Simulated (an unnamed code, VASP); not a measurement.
## Rb: VASP beside the unnamed code

```
Rb
1.0
     4.54801    0.00000    0.00000
     0.00000    4.54801    0.00000
     0.00000    0.00000    4.54801
Rb
1
Direct
  0.00000 0.00000 0.00000
```

Alike in both runs: task relaxation of cell and atoms; functional RPBE; k mesh 7 × 7 × 7; occupations fermi-dirac, width 0.1 eV; no spin polarisation.

```csv
,VASP,unnamed code
version,VASP 6.6.1,unnamed code
potentials or method,"VASP PAW PBE potentials, release 64 (Rb_sv), cutoff 600 eV","plane waves (420 eV) with PAW, scalar-relativistic"
valence electrons in the cell,9,9
```

The unnamed code gave:

| Item | Value |
| --- | --- |
| relaxed volume (Å³/atom) | 109.26 |
| relaxed cell length with the largest relative difference (Å) | 4.781 |

Problem. Estimate VASP's values.

Solution. Relaxed volume (Å³/atom): 109.10; relaxed cell length with the largest relative difference (Å): 4.778.

VASP's potentials were made for PBE, not for RPBE.

Noted on VASP's run: the volume moved by over 15 %.
